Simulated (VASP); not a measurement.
# Mg11CdF24 (a cell with a defect) in VASP: electric field gradients with PBE

Aim: the electric field gradients of Mg11CdF24 (a cell with a defect) with PBE.

Everything below comes from runs of VASP 6.6.1. Logs are shortened: lines on timing, memory, paths and dates and some standing lists are left out, and cuts for length are marked.

### Step 1. The cell of the first run

The cell holds a defect, 36 atoms: a = 6.527 Å, b = 6.527 Å, c = 9.143 Å, α = 90.00°, β = 90.00°, γ = 90.00°.

### Step 2. Electric field gradients, PBE

The input, INCAR:

```
SYSTEM = Mg11CdF24
  ALGO = Normal
  EDIFF = 1E-8
  ENCUT = 520
  GGA = PE
  ISIF = 2
  ISMEAR = -1
  LASPH = .True.
  LCHARG = .False.
  LEFG = .True.
  LREAL = Auto
  LUSENCCL = .False.
  LWAVE = .False.
  NBANDS = 125
  NELM = 100
  PREC = Accurate
  SIGMA = 0.01
```

The input, KPOINTS:

```
k-points
0
Gamma
  3 3 2
  0 0 0
```

The input, POSCAR:

```
Mg11CdF24
1.0
    4.6151966100      4.6151966100      0.0000000000
   -4.6151966100      4.6151966100      0.0000000000
    0.0000000000      0.0000000000      9.1433505300
Cd Mg F
1 11 24
Direct
    0.5000000000      0.0000000000      0.1666666667
    0.5000000000      0.0000000000      0.5000000000
    0.5000000000      0.0000000000      0.8333333333
    0.0000000000      0.5000000000      0.1666666667
    0.0000000000      0.5000000000      0.5000000000
    0.0000000000      0.5000000000      0.8333333333
    0.0000000000      0.0000000000      0.0000000000
    0.0000000000      0.0000000000      0.3333333333
    0.0000000000      0.0000000000      0.6666666667
    0.5000000000      0.5000000000      0.0000000000
    0.5000000000      0.5000000000      0.3333333333
    0.5000000000      0.5000000000      0.6666666667
    0.6970798600      0.0000000000      0.0000000000
    0.6970798600      0.0000000000      0.3333333333
    0.6970798600      0.0000000000      0.6666666667
    0.1970798600      0.5000000000      0.0000000000
    0.1970798600      0.5000000000      0.3333333333
    0.1970798600      0.5000000000      0.6666666667
    0.5000000000      0.6970798600      0.1666666667
    0.5000000000      0.6970798600      0.5000000000
    0.5000000000      0.6970798600      0.8333333333
    0.0000000000      0.1970798600      0.1666666667
    0.0000000000      0.1970798600      0.5000000000
    0.0000000000      0.1970798600      0.8333333333
    0.3029201400      0.0000000000      0.0000000000
    0.3029201400      0.0000000000      0.3333333333
    0.3029201400      0.0000000000      0.6666666667
    0.8029201400      0.5000000000      0.0000000000
    0.8029201400      0.5000000000      0.3333333333
    0.8029201400      0.5000000000      0.6666666667
    0.5000000000      0.3029201400      0.1666666667
    0.5000000000      0.3029201400      0.5000000000
    0.5000000000      0.3029201400      0.8333333333
    0.0000000000      0.8029201400      0.1666666667
    0.0000000000      0.8029201400      0.5000000000
    0.0000000000      0.8029201400      0.8333333333
```

Potentials or basis: VASP PAW PBE potentials, release 64 (Cd, Mg, F).

Started as:

```sh
$ cat potpaw_PBE.64/Cd/POTCAR potpaw_PBE.64/Mg/POTCAR potpaw_PBE.64/F/POTCAR > POTCAR
$ mpirun -np 1 vasp_std > vasp.out
```

OUTCAR:

```text
SYSTEM = Mg11CdF24
   EDIFF = 1E-8
   ENCUT = 520
   GGA = PE
   ISIF = 2
   ISMEAR = -1
   LASPH = .True.
   LREAL = Auto
   NELM = 100
   PREC = Accurate

 ion  position               nearest neighbor table
   1  0.500  0.000  0.167-  19 1.98  31 1.98  26 1.99  14 1.99  13 1.99  25 1.99   2 3.05   3 3.05
                             8 3.60  11 3.60  11 3.60   8 3.60  10 3.60  10 3.60   7 3.60   7 3.60
   2  0.500  0.000  0.500-  20 1.98  32 1.98  14 1.99  26 1.99  27 1.99  15 1.99   1 3.05   3 3.05
                            11 3.60  12 3.60   8 3.60   9 3.60  11 3.60  12 3.60   8 3.60   9 3.60
   3  0.500  0.000  0.833-  21 1.98  33 1.98  27 1.99  15 1.99  13 1.99  25 1.99   2 3.05   1 3.05
                             9 3.60  12 3.60  12 3.60   9 3.60  10 3.60  10 3.60   7 3.60   7 3.60
   4  0.000  0.500  0.167-  22 1.98  34 1.98  29 1.99  17 1.99  16 1.99  28 1.99   5 3.05   6 3.05
                             8 3.60  11 3.60   8 3.60  11 3.60   7 3.60  10 3.60  10 3.60   7 3.60
   5  0.000  0.500  0.500-  23 1.98  35 1.98  17 1.99  29 1.99  30 1.99  18 1.99   4 3.05   6 3.05
                            11 3.60  12 3.60   8 3.60   9 3.60   8 3.60   9 3.60  11 3.60  12 3.60
   6  0.000  0.500  0.833-  24 1.98  36 1.98  30 1.99  18 1.99  16 1.99  28 1.99   5 3.05   4 3.05
                             9 3.60  12 3.60   9 3.60  12 3.60   7 3.60  10 3.60  10 3.60   7 3.60
   7  0.000  0.000  0.000-  13 1.98  25 1.98  24 1.99  22 1.99  34 1.99  36 1.99   8 3.05   9 3.05
                             1 3.60   3 3.60   4 3.60   6 3.60   4 3.60   6 3.60   1 3.60   3 3.60
   8  0.000  0.000  0.333-  14 1.98  26 1.98  22 1.99  34 1.99  23 1.99  35 1.99   7 3.05   9 3.05
                             1 3.60   4 3.60   4 3.60   1 3.60   2 3.60   5 3.60   5 3.60   2 3.60
   9  0.000  0.000  0.667-  15 1.98  27 1.98  24 1.99  36 1.99  35 1.99  23 1.99   7 3.05   8 3.05
[... 29 lines left out ...]
  35  0.000  0.803  0.500-   5 1.98   8 1.99   9 1.99
  36  0.000  0.803  0.833-   6 1.98   9 1.99   7 1.99

  LATTYP: Found a simple tetragonal cell.
 ALAT       =     6.5268736389
 C/A-ratio  =     1.4008775159

  Lattice vectors:

 A1 = (   4.6151966100,   4.6151966100,   0.0000000000)
 A2 = (  -4.6151966100,   4.6151966100,   0.0000000000)
 A3 = (   0.0000000000,   0.0000000000,   9.1433505300)

Analysis of symmetry for initial positions (statically):
=====================================================================
 Subroutine PRICEL returns:
 Original cell was already a primitive cell.

 Routine SETGRP: Setting up the symmetry group for a
 simple tetragonal supercell.

 Subroutine GETGRP returns: Found  8 space group operations
 (whereof  4 operations were pure point group operations)
 out of a pool of 16 trial point group operations.

The static configuration has the point symmetry C_2v.
 The point group associated with its full space group is D_2h.

Analysis of symmetry for dynamics (positions and initial velocities):
=====================================================================
 Subroutine PRICEL returns:
 Original cell was already a primitive cell.

 Routine SETGRP: Setting up the symmetry group for a
 simple tetragonal supercell.

 Subroutine GETGRP returns: Found  8 space group operations
 (whereof  4 operations were pure point group operations)
 out of a pool of 16 trial point group operations.

The dynamic configuration has the point symmetry C_2v.
 The point group associated with its full space group is D_2h.

 Subroutine INISYM returns: Found  8 space group operations
 (whereof  4 operations are pure point group operations),
 and found     1 'primitive' translations

----------------------------------------------------------------------------------------

                                     Primitive cell

  volume of cell :     389.5075

  direct lattice vectors                    reciprocal lattice vectors
     4.615196610  4.615196610  0.000000000     0.108337746  0.108337746 -0.000000000
    -4.615196610  4.615196610  0.000000000    -0.108337746  0.108337746  0.000000000
     0.000000000  0.000000000  9.143350530     0.000000000 -0.000000000  0.109369098

  length of vectors
     6.526873639  6.526873639  9.143350530     0.153212710  0.153212710  0.109369098

  position of ions in fractional coordinates (direct lattice)
     0.500000000  0.000000000  0.166666667
     0.500000000  0.000000000  0.500000000
     0.500000000  0.000000000  0.833333333
     0.000000000  0.500000000  0.166666667
     0.000000000  0.500000000  0.500000000
     0.000000000  0.500000000  0.833333333
[... 141 lines left out ...]
   IALGO  =     38    algorithm
   IMIX   =      4    mixing-type and parameters
     AMIX     =   0.40;   BMIX     =  1.00
     AMIX_MAG =   1.60;   BMIX_MAG =  1.00
  volume/ion in A,a.u.               =      10.82        73.01
  Fermi-wavevector in a.u.,A,eV,Ry     =   1.315285  2.485529 23.537751  1.729976
  Thomas-Fermi vector in A             =   2.445479
   LORBIT       =      0    0 simple, 1 ext, 2 COOP (PROOUT), +10 PAW based schemes
   GGA     = PE    functional components
   LHFCALC =     F    Hartree Fock is set to
   AEXX    =    0.0000 exact exchange contribution
   IVDW    =     0    specifies the selected vdW correction
   LEPSILON=     F    determine dielectric tensor
   LRPA    =     F    only Hartree local field effects (RPA)
 non-spin polarized calculation
  energy-cutoff  :      520.00
  volume of cell :      389.51
 maximum number of plane-waves:     10509
 NGX is ok and might be reduce to    50

 number of electron     201.9999990 magnetization

 Free energy of the ion-electron system (eV)
  ---------------------------------------------------
  ext. energy  EPLUGINS =         0.00000000
  ---------------------------------------------------
  free energy    TOTEN  =      -181.24190341 eV

  energy without entropy =     -181.24190341  energy(sigma->0) =     -181.24190341

 E-fermi :   0.9969     XC(G=0):  -9.8860

 val. band max:        0.6494292686   @ k =   0.3333   0.3333   0.5000
 cond. band min:       5.8409710674   @ k =   0.0000   0.0000   0.0000
 fundamental gap:      5.1915417989
 Fermi energy:         0.9969388984

 k-point     1 :       0.0000    0.0000    0.0000
  band No.  band energies     occupation
      1     -21.9812      2.00000
      2     -21.6449      2.00000
      3     -21.6207      2.00000
      4     -21.5404      2.00000
      5     -21.4863      2.00000
      6     -21.3658      2.00000
[... 917 lines left out ...]
    112      11.6491      0.00000
    113      11.6504      0.00000
 [bands above 113 left out]

------------------------ aborting loop because EDIFF is reached ----------------------------------------

  FORCE on cell =-STRESS in cart. coord.  units (eV):
  Direction    XX          YY          ZZ          XY          YZ          ZX
  --------------------------------------------------------------------------------------
  -------------------------------------------------------------------------------------
  Total       24.9864255     24.9864255     29.9220917     -1.9985204      0.0000000      0.0000000
  in kB      102.7777093    102.7777093    123.0797916     -8.2205976      0.0000000      0.0000000
  external PRESSURE =     109.5450700 kB  Pullay stress =       0.0000000 kB

 VOLUME and BASIS-vectors are now :
 -----------------------------------------------------------------------------
  energy-cutoff  :      520.00
  volume of cell :      389.51
      direct lattice vectors                 reciprocal lattice vectors
     4.615196610  4.615196610  0.000000000     0.108337746  0.108337746 -0.000000000
    -4.615196610  4.615196610  0.000000000    -0.108337746  0.108337746  0.000000000
     0.000000000  0.000000000  9.143350530     0.000000000 -0.000000000  0.109369098

 POSITION                                       TOTAL-FORCE (eV/Angst)
 -----------------------------------------------------------------------------------
      2.30760      2.30760      1.52389         0.000000      0.000000     -0.000000
      2.30760      2.30760      4.57168         0.000000      0.000000      0.104687
      2.30760      2.30760      7.61946         0.000000      0.000000     -0.104687
     -2.30760      2.30760      1.52389         0.000000      0.000000      0.000000
     -2.30760      2.30760      4.57168         0.000000      0.000000      0.010806
     -2.30760      2.30760      7.61946         0.000000      0.000000     -0.010806
[... 28 lines left out ...]
     -3.70563      3.70563      4.57168         0.030178     -0.030178      0.007435
     -3.70563      3.70563      7.61946         0.030178     -0.030178     -0.007435
 -----------------------------------------------------------------------------------
    total drift:                               -0.000000      0.000000      0.000025

  FREE ENERGIE OF THE ION-ELECTRON SYSTEM (eV)
  ---------------------------------------------------
  free  energy   TOTEN  =      -181.2419034110 eV

  energy  without entropy=     -181.2419034110  energy(sigma->0) =     -181.24190341

 Electric field gradients (V/A^2)
---------------------------------------------------------------------
 ion       V_xx      V_yy      V_zz      V_xy      V_xz      V_yz
---------------------------------------------------------------------
   1      22.444    22.444   -44.889    42.578     0.000    -0.000
   2       2.372     2.372    -4.743     4.084    -0.000     0.000
   3       2.372     2.372    -4.743     4.084    -0.000     0.000
   4       2.399     2.399    -4.798     4.198    -0.000    -0.000
   5       2.364     2.364    -4.729     4.294    -0.000    -0.000
   6       2.364     2.364    -4.729     4.293     0.000    -0.000
[... 28 lines left out ...]
  35      -8.179    -8.179    16.358   -39.981    -0.120     0.120
  36      -8.180    -8.180    16.359   -39.982     0.120    -0.120
---------------------------------------------------------------------

 Electric field gradients after diagonalization (V/A^2)
 (convention: |V_zz| > |V_xx| > |V_yy|)
----------------------------------------------------------------------
 ion       V_xx      V_yy      V_zz     asymmetry (V_yy - V_xx)/ V_zz
----------------------------------------------------------------------
   1     -44.889   -20.134    65.023       0.381
   2      -4.743    -1.713     6.456       0.469
   3      -4.743    -1.713     6.456       0.469
   4      -4.798    -1.799     6.597       0.455
   5      -4.729    -1.929     6.658       0.421
   6      -4.729    -1.929     6.658       0.421
[... 28 lines left out ...]
  35      31.804    16.356   -48.160       0.321
  36      31.804    16.357   -48.161       0.321
----------------------------------------------------------------------

           NMR quadrupolar parameters

 Cq : quadrupolar parameter    Cq=e*Q*V_zz/h
 eta: asymmetry parameters     (V_yy - V_xx)/ V_zz
 Q  : nuclear electric quadrupole moment in mb (millibarn)
----------------------------------------------------------------------
 ion       Cq(MHz)       eta       Q (mb)
----------------------------------------------------------------------
   1       0.157       0.381       1.000
   2       0.016       0.469       1.000
   3       0.016       0.469       1.000
   4       0.016       0.455       1.000
   5       0.016       0.421       1.000
   6       0.016       0.421       1.000
[... 28 lines left out ...]
  35      -0.116       0.321       1.000
  36      -0.116       0.321       1.000
----------------------------------------------------------------------
```

Run time: 4.7 min. Hardware: 1 × NVIDIA H100 80GB with 1 thread of Intel Xeon Platinum 8481C at 2.70GHz (Sapphire Rapids), shared host; peak memory 1.5 GiB.

What came out:

- Free energy: -181.2419 eV
- Pressure: 11.0 GPa
- Largest force: 4.007 eV/Å
- Band gap on the k mesh: 5.19 eV
- Largest electric field gradient by atom: Cd +65.0; Mg +6.5, +6.6, +6.7, +6.9, +6.8 (each value once); F -49.6, -47.9, -48.2, -50.7, -48.4, -47.5 (each value once) V/Å²

Forces on the atoms (eV/Å):
```
Cd   0.000  0.000  0.000
Mg   0.000  0.000  0.105
Mg   0.000  0.000 -0.105
Mg   0.000  0.000  0.000
Mg   0.000  0.000  0.011
Mg   0.000  0.000 -0.011
Mg   0.000  0.000 -0.061
Mg   0.000  0.000  0.061
Mg   0.000  0.000  0.000
Mg   0.000  0.000  0.015
Mg   0.000  0.000 -0.015
Mg   0.000  0.000  0.000
F    1.742  1.742 -3.015
F    1.742  1.742  3.015
F    0.010  0.010  0.000
F    0.013  0.013  0.002
F    0.013  0.013 -0.002
F    0.020  0.020  0.000
F    2.833 -2.833  0.000
F   -0.016  0.016 -0.013
F   -0.016  0.016  0.013
F   -0.012  0.012  0.000
F   -0.030  0.030  0.007
F   -0.030  0.030 -0.007
F   -1.742 -1.742 -3.015
F   -1.742 -1.742  3.015
F   -0.010 -0.010  0.000
F   -0.013 -0.013  0.002
F   -0.013 -0.013 -0.002
F   -0.020 -0.020  0.000
F   -2.833  2.833  0.000
F    0.016 -0.016 -0.013
F    0.016 -0.016  0.013
F    0.012 -0.012  0.000
F    0.030 -0.030  0.007
F    0.030 -0.030 -0.007
```

Levels at points of the mesh, in eV from the valence-band top:
```
           k point  band 97  band 98  band 99  band 100  band 101  band 102  band 103  band 104  band 105  band 106
(0.00, 0.00, 0.00)    -2.03    -1.92    -1.81     -0.50     -0.18      5.19      7.80      7.93      9.19      9.48
(0.00, 0.00, 0.50)    -1.98    -1.95    -1.91     -0.49     -0.20      5.90      6.12      9.40      9.84      9.85
```

Electric field gradients, principal values (V/Å²):
| atom | least | middle | greatest (by size) |
| --- | --- | --- | --- |
| 1 Cd | -20.134 | -44.889 | 65.023 |
| 2 Mg | -1.713 | -4.743 | 6.456 |
| 3 Mg | -1.713 | -4.743 | 6.456 |
| 4 Mg | -1.799 | -4.798 | 6.597 |
| 5 Mg | -1.929 | -4.729 | 6.658 |
| 6 Mg | -1.929 | -4.729 | 6.658 |
| 7 Mg | -2.240 | -4.613 | 6.853 |
| 8 Mg | -2.240 | -4.613 | 6.853 |
| 9 Mg | -1.850 | -4.768 | 6.619 |
| 10 Mg | -1.629 | -5.138 | 6.767 |
| 11 Mg | -1.629 | -5.138 | 6.767 |
| 12 Mg | -1.925 | -4.737 | 6.662 |
| 13 F | 16.809 | 32.840 | -49.649 |
| 14 F | 16.810 | 32.839 | -49.649 |
| 15 F | 16.008 | 31.904 | -47.912 |
| 16 F | 16.104 | 31.754 | -47.858 |
| 17 F | 16.105 | 31.753 | -47.859 |
| 18 F | 16.268 | 31.937 | -48.205 |
| 19 F | 14.803 | 35.861 | -50.664 |
| 20 F | 16.590 | 31.830 | -48.420 |
| 21 F | 16.591 | 31.829 | -48.420 |
| 22 F | 15.708 | 31.800 | -47.508 |
| 23 F | 16.356 | 31.804 | -48.160 |
| 24 F | 16.357 | 31.804 | -48.161 |
| 25 F | 16.809 | 32.840 | -49.649 |
| 26 F | 16.810 | 32.839 | -49.649 |
| 27 F | 16.008 | 31.904 | -47.912 |
| 28 F | 16.104 | 31.754 | -47.858 |
| 29 F | 16.105 | 31.753 | -47.859 |
| 30 F | 16.268 | 31.937 | -48.205 |
| 31 F | 14.803 | 35.861 | -50.664 |
| 32 F | 16.590 | 31.830 | -48.420 |
| 33 F | 16.591 | 31.829 | -48.420 |
| 34 F | 15.708 | 31.800 | -47.508 |
| 35 F | 16.356 | 31.804 | -48.160 |
| 36 F | 16.357 | 31.804 | -48.161 |

Caveat: without QUAD_EFG the Cq values of the log hold for a quadrupole moment of 1 mb, not for the nuclei.
